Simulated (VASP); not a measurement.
# Si2Mo3 (an interface model) in VASP: single point with PBE+D3(BJ)

Aim: the single point of Si2Mo3 (an interface model) with PBE+D3(BJ).

Everything below comes from runs of VASP 6.6.1. Logs are shortened: lines on timing, memory, paths and dates and some standing lists are left out, and cuts for length are marked.

### 1 The cell of the first run

The cell holds layers of an interface, 10 atoms: a = 3.217 Å, b = 3.217 Å, c = 25.770 Å, α = 90.00°, β = 90.00°, γ = 90.00°.

### 2 Single point, PBE+D3(BJ)

File INCAR:

```
PREC = Accurate
ENCUT = 400
EDIFF = 1E-6
ISMEAR = 1
SIGMA = 0.1
LREAL = False
LASPH = True
NELM = 120
ALGO = Normal
ISIF = 2
LWAVE = False
LCHARG = False
LDIPOL = True
IDIPOL = 3
DIPOL = 0.5 0.5 0.478
GGA = PE
IVDW = 12
NBANDS = 61
GGA_COMPAT = False
NELMDL = -8
```

File KPOINTS:

```
Automatic mesh
0
Gamma
  10 10 1
```

File POSCAR:

```
Si2Mo3
1.0
    3.2165956303      0.0000000000      0.0000000000
    0.0000000000      3.2165956303      0.0000000000
    0.0000000000      0.0000000000     25.7702485309
Si Mo
4 6
Direct
    0.0000000000      0.0000000000      0.2328266254
    0.0000000000      1.0000000000      0.3304395169
    0.5000000000      0.5000000000      0.3798462889
    0.5000000000      0.5000000000      0.4791359390
    0.5000000000      0.5000000000      0.2801702363
    0.0000000000      0.0000000000      0.4301720250
    0.5000000000      0.5000000000      0.5767782360
    0.0000000000      0.0000000000      0.6293061443
    0.5000000000      0.5000000000      0.6961382074
    0.0000000000      0.0000000000      0.7460183372
```

Potentials or basis: VASP PAW PBE potentials, release 64 (Si, Mo_sv).

Launch:

```
$ cat potpaw_PBE.64/Si/POTCAR potpaw_PBE.64/Mo_sv/POTCAR > POTCAR
$ mpirun -np 1 vasp_std > vasp.out
```

OUTCAR:

```text
PREC = Accurate
   ENCUT = 400
   EDIFF = 1E-6
   ISMEAR = 1
   LREAL = False
   LASPH = True
   NELM = 120
   ISIF = 2
   GGA = PE
   IVDW = 12
   NELMDL = -8
 IVDW          = 12

 ion  position               nearest neighbor table
   1  0.000  0.000  0.233-   2 2.52   5 2.58   5 2.58   5 2.58   5 2.58
   2  0.000  0.000  0.330-   1 2.52   6 2.57   3 2.61   3 2.61   3 2.61   3 2.61   5 2.62   5 2.62
                             5 2.62   5 2.62
   3  0.500  0.500  0.380-   4 2.56   5 2.57   2 2.61   2 2.61   2 2.61   2 2.61   6 2.62   6 2.62
                             6 2.62   6 2.62
   4  0.500  0.500  0.479-   7 2.52   3 2.56   6 2.60   6 2.60   6 2.60   6 2.60
   5  0.500  0.500  0.280-   3 2.57   1 2.58   1 2.58   1 2.58   1 2.58   2 2.62   2 2.62   2 2.62
                             2 2.62
   6  0.000  0.000  0.430-   2 2.57   4 2.60   4 2.60   4 2.60   4 2.60   3 2.62   3 2.62   3 2.62
                             3 2.62
   7  0.500  0.500  0.577-   4 2.52   8 2.65   8 2.65   8 2.65   8 2.65   9 3.08
   8  0.000  0.000  0.629-   7 2.65   7 2.65   7 2.65   7 2.65   9 2.85   9 2.85   9 2.85   9 2.85
                            10 3.01
   9  0.500  0.500  0.696-  10 2.61  10 2.61  10 2.61  10 2.61   8 2.85   8 2.85   8 2.85   8 2.85
                             7 3.08
  10  0.000  0.000  0.746-   9 2.61   9 2.61   9 2.61   9 2.61   8 3.01

  LATTYP: Found a simple tetragonal cell.
 ALAT       =     3.2165956303
 C/A-ratio  =     8.0116531553

  Lattice vectors:

 A1 = (   3.2165956303,   0.0000000000,   0.0000000000)
 A2 = (   0.0000000000,   3.2165956303,   0.0000000000)
 A3 = (   0.0000000000,   0.0000000000,  25.7702485309)

Analysis of symmetry for initial positions (statically):
=====================================================================
 Subroutine PRICEL returns:
 Original cell was already a primitive cell.

 Routine SETGRP: Setting up the symmetry group for a
 simple tetragonal supercell.

 Subroutine GETGRP returns: Found  8 space group operations
 (whereof  8 operations were pure point group operations)
 out of a pool of 16 trial point group operations.

The static configuration has the point symmetry C_4v.

Analysis of symmetry for dynamics (positions and initial velocities):
=====================================================================
 Subroutine PRICEL returns:
 Original cell was already a primitive cell.

 Routine SETGRP: Setting up the symmetry group for a
 simple tetragonal supercell.

 Subroutine GETGRP returns: Found  8 space group operations
 (whereof  8 operations were pure point group operations)
 out of a pool of 16 trial point group operations.

The dynamic configuration has the point symmetry C_4v.

 Subroutine INISYM returns: Found  8 space group operations
 (whereof  8 operations are pure point group operations),
 and found     1 'primitive' translations

----------------------------------------------------------------------------------------

                                     Primitive cell

  volume of cell :     266.6316

  direct lattice vectors                    reciprocal lattice vectors
     3.216595630  0.000000000  0.000000000     0.310887695  0.000000000  0.000000000
     0.000000000  3.216595630  0.000000000     0.000000000  0.310887695  0.000000000
     0.000000000  0.000000000 25.770248531     0.000000000  0.000000000  0.038804438

  length of vectors
     3.216595630  3.216595630 25.770248531     0.310887695  0.310887695  0.038804438

  position of ions in fractional coordinates (direct lattice)
     0.000000000  0.000000000  0.232826625
     0.000000000  0.000000000  0.330439517
     0.500000000  0.500000000  0.379846289
     0.500000000  0.500000000  0.479135939
     0.500000000  0.500000000  0.280170236
     0.000000000  0.000000000  0.430172025
     0.500000000  0.500000000  0.576778236
     0.000000000  0.000000000  0.629306144
     0.500000000  0.500000000  0.696138207
     0.000000000  0.000000000  0.746018337

  ion indices of the primitive-cell ions
   primitive index   ion index
                 1           1
                 2           2
                 3           3
                 4           4
                 5           5
                 6           6
                 7           7
                 8           8
                 9           9
                10          10

----------------------------------------------------------------------------------------

 KPOINTS: Automatic mesh

Automatic generation of k-mesh.
 Grid dimensions read from file:
 generate k-points for:   10   10    1

 Generating k-lattice:

  Cartesian coordinates                     Fractional coordinates (reciprocal lattice)
     0.031088769  0.000000000  0.000000000     0.100000000  0.000000000  0.000000000
     0.000000000  0.031088769  0.000000000     0.000000000  0.100000000  0.000000000
     0.000000000  0.000000000  0.038804438     0.000000000  0.000000000  1.000000000

  Length of vectors
     0.031088769  0.031088769  0.038804438

  Shift w.r.t. Gamma in fractional coordinates (k-lattice)
     0.000000000  0.000000000  0.000000000

 Subroutine IBZKPT returns following result:
 ===========================================

 Found     21 irreducible k-points:

 Following reciprocal coordinates:
            Coordinates               Weight
  0.000000  0.000000  0.000000      1.000000
  0.100000  0.000000  0.000000      4.000000
  0.200000  0.000000  0.000000      4.000000
  0.300000  0.000000  0.000000      4.000000
  0.400000  0.000000  0.000000      4.000000
  0.500000  0.000000  0.000000      2.000000
[... 13 lines left out ...]
  0.500000  0.400000  0.000000      4.000000
  0.500000  0.500000  0.000000      1.000000
   k-points           NKPTS =     21   k-points in BZ     NKDIM =     21   number of bands    NBANDS=     61
   number of dos      NEDOS =    301   number of ions     NIONS =     10
   total plane-waves  NPLWV =  96768
   dimension x,y,z NGX =    24 NGY =   24 NGZ =  168
   dimension x,y,z NGXF=    48 NGYF=   48 NGZF=  336
   ions per type =               4   6
   NGX,Y,Z   is equivalent  to a cutoff of  12.40, 12.40, 10.84 a.u.
   NGXF,Y,Z  is equivalent  to a cutoff of  24.81, 24.81, 21.68 a.u.
 SYSTEM =  unknown system
   PREC   = accura    normal or accurate (medium, high low for compatibility)
   ISTART =      0    job   : 0-new  1-cont  2-samecut
   ICHARG =      2    charge: 1-file 2-atom 10-const
   ISPIN  =      1    spin polarized calculation?
   LNONCOLLINEAR =      F non collinear calculations
   LSORBIT =      F    spin-orbit coupling
   LASPH  =      T    aspherical Exc in radial PAW
   ENCUT  =  400.0 eV  29.40 Ry    5.42 a.u.   5.25  5.25 42.02*2*pi/ulx,y,z
   NELM   =    120;   NELMIN=  2; NELMDL= -8     # of ELM steps
   EDIFF  = 0.1E-05   stopping-criterion for ELM
   LREAL  =      F    real-space projection
   EDIFFG = 0.1E-04   stopping-criterion for IOM
   NSW    =      0    number of steps for IOM
   IBRION =     -1    ionic relax: 0-MD 1-quasi-New 2-CG
   NFREE  =      0    steps in history (QN), initial steepest desc. (CG)
   ISIF   =      2    stress and relaxation
   ISYM   =      2    0-nonsym 1-usesym 2-fastsym
   POTIM  = 0.5000    time-step for ionic-motion
   TEBEG  =    0.0;   TEEND  =   0.0 temperature during run
   PSTRESS=    0.0 pullay stress
   NELECT =     100.0000    total number of electrons
   NUPDOWN=      -1.0000    fix difference up-down
   EMIN   =  10.00;   EMAX   =-10.00  energy-range for DOS
   EFERMI =   0.00;   METHOD = LEGACY
   ISMEAR =     1;   SIGMA  =   0.10  broadening in eV -4-tet -1-fermi 0-gaus
   EFERMI_NEDOS =   21; number of points for ismear=-14 and -15
   IALGO  =     38    algorithm
   IMIX   =      4    mixing-type and parameters
     AMIX     =   0.40;   BMIX     =  1.00
     AMIX_MAG =   1.60;   BMIX_MAG =  1.00
  volume/ion in A,a.u.               =      26.66       179.93
  Fermi-wavevector in a.u.,A,eV,Ry     =   1.180604  2.231018 18.964157  1.393826
  Thomas-Fermi vector in A             =   2.316893
   LORBIT       =      0    0 simple, 1 ext, 2 COOP (PROOUT), +10 PAW based schemes
   GGA     = PE    functional components
   LHFCALC =     F    Hartree Fock is set to
   AEXX    =    0.0000 exact exchange contribution
   IVDW    =    12    specifies the selected vdW correction
   LEPSILON=     F    determine dielectric tensor
   LRPA    =     F    only Hartree local field effects (RPA)
 non-spin polarized calculation
 Methfessel and Paxton  Order N= 1 SIGMA  =   0.10
  energy-cutoff  :      400.00
  volume of cell :      266.63
 maximum number of plane-waves:      4896
 NGX is ok and might be reduce to    24
   NGX = 11   NGY = 11   NGZ = 85

 dipolmoment           0.000000      0.000000      0.066438 electrons x Angstroem

 number of electron     100.0000010 magnetization

 dipolmoment           0.000000      0.000000     -0.041856 electrons x Angstroem

 Free energy of the ion-electron system (eV)
  ---------------------------------------------------
  ext. energy  EPLUGINS =         0.00000000
  ---------------------------------------------------
  free energy    TOTEN  =       -84.49996170 eV

  energy without entropy =      -84.49614600  energy(sigma->0) =      -84.49868980

 E-fermi :   4.6579     XC(G=0):  -7.9432

 val. band max:        4.6366732092   @ k =   0.3000   0.1000   0.0000
 cond. band min:       4.6652734922   @ k =   0.1000   0.1000   0.0000
 fundamental gap:      0.0286002830
 Fermi energy:         4.6579052627

 k-point     1 :       0.0000    0.0000    0.0000
  band No.  band energies     occupation
      1     -56.2473      2.00000
      2     -56.0836      2.00000
      3     -55.8790      2.00000
      4     -55.8524      2.00000
      5     -55.7654      2.00000
      6     -55.6604      2.00000
[... 53 lines left out ...]
     60       6.6673      0.00000
     61       7.1934      0.00000

 k-point     2 :       0.1000    0.0000    0.0000
  band No.  band energies     occupation
      1     -56.2375      2.00000
      2     -56.0780      2.00000
      3     -55.8774      2.00000
      4     -55.8508      2.00000
      5     -55.7711      2.00000
      6     -55.6646      2.00000
[... 53 lines left out ...]
     60       6.5977     -0.00000
     61       6.9535      0.00000

 k-point     3 :       0.2000    0.0000    0.0000
  band No.  band energies     occupation
      1     -56.2101      2.00000
      2     -56.0634      2.00000
      3     -55.8731      2.00000
      4     -55.8465      2.00000
      5     -55.7875      2.00000
      6     -55.6761      2.00000
[... 1141 lines left out ...]
     60       7.0637      0.00000
     61       7.2714      0.00000

 k-point    21 :       0.5000    0.5000    0.0000
  band No.  band energies     occupation
      1     -56.0973      2.00000
      2     -56.0144      2.00000
      3     -55.8453      2.00000
      4     -55.8262      2.00000
      5     -55.8185      2.00000
      6     -55.6955      2.00000
[... 53 lines left out ...]
     60       7.1584      0.00000
     61       7.3031      0.00000

------------------------ aborting loop because EDIFF is reached ----------------------------------------

 vacuum level on the upper side and lower side of the slab       (xc-potential included)        -0.780         0.086

 Edisp (eV)   -4.86348

 E8    (eV) :    -2.2380

  FORCE on cell =-STRESS in cart. coord.  units (eV):
  Direction    XX          YY          ZZ          XY          YZ          ZX
  --------------------------------------------------------------------------------------
  -------------------------------------------------------------------------------------
  Total      -9.57768    -9.57768    -4.43729     0.00000    -0.00000     0.00000
  in kB     -57.55186   -57.55186   -26.66349     0.00000    -0.00000     0.00000
  external pressure =      -47.26 kB  Pullay stress =        0.00 kB

 VOLUME and BASIS-vectors are now :
 -----------------------------------------------------------------------------
  energy-cutoff  :      400.00
  volume of cell :      266.63
      direct lattice vectors                 reciprocal lattice vectors
     3.216595630  0.000000000  0.000000000     0.310887695  0.000000000  0.000000000
     0.000000000  3.216595630  0.000000000     0.000000000  0.310887695  0.000000000
     0.000000000  0.000000000 25.770248531     0.000000000  0.000000000  0.038804438

 POSITION                                       TOTAL-FORCE (eV/Angst)
 -----------------------------------------------------------------------------------
      0.00000      0.00000      6.00000         0.000000     -0.000000      0.144568
      0.00000      0.00000      8.51551         0.000000     -0.000000      0.062498
      1.60830      1.60830      9.78873         0.000000      0.000000     -0.009879
      1.60830      1.60830     12.34745         0.000000      0.000000     -0.023818
      1.60830      1.60830      7.22006         0.000000     -0.000000      0.161561
      0.00000      0.00000     11.08564        -0.000000     -0.000000     -0.014785
      1.60830      1.60830     14.86372         0.000000     -0.000000     -0.036062
      0.00000      0.00000     16.21738        -0.000000     -0.000000     -0.030123
      1.60830      1.60830     17.93965         0.000000     -0.000000     -0.118342
      0.00000      0.00000     19.22508        -0.000000     -0.000000     -0.135617
 -----------------------------------------------------------------------------------
    total drift:                                0.000000     -0.000000      0.001871

  FREE ENERGIE OF THE ION-ELECTRON SYSTEM (eV)
  ---------------------------------------------------
  free  energy   TOTEN  =       -89.3634430740 eV

  energy  without entropy=      -89.3596273775  energy(sigma->0) =      -89.36217118

 vacuum level on the upper side and lower side of the slab         8.012         8.894
```

Wall time 22 min (1 thread of Intel Xeon 8259CL, shared host); peak memory 0.41 GiB.

What came out:

- Free energy: -89.3634 eV
- Largest force: 0.162 eV/Å
- Band gap on the k mesh: zero (bands 50 and 51 overlap by 1.32 eV)
- Dispersion energy per atom: -0.486 eV

Forces in eV/Å, atoms in the order of the input:
```
Si   0.000  0.000  0.145
Si   0.000  0.000  0.062
Si   0.000  0.000 -0.010
Si   0.000  0.000 -0.024
Mo   0.000  0.000  0.162
Mo   0.000  0.000 -0.015
Mo   0.000  0.000 -0.036
Mo   0.000  0.000 -0.030
Mo   0.000  0.000 -0.118
Mo   0.000  0.000 -0.136
```

The gap in the log of VASP goes by the Fermi energy; the results here count the filled bands.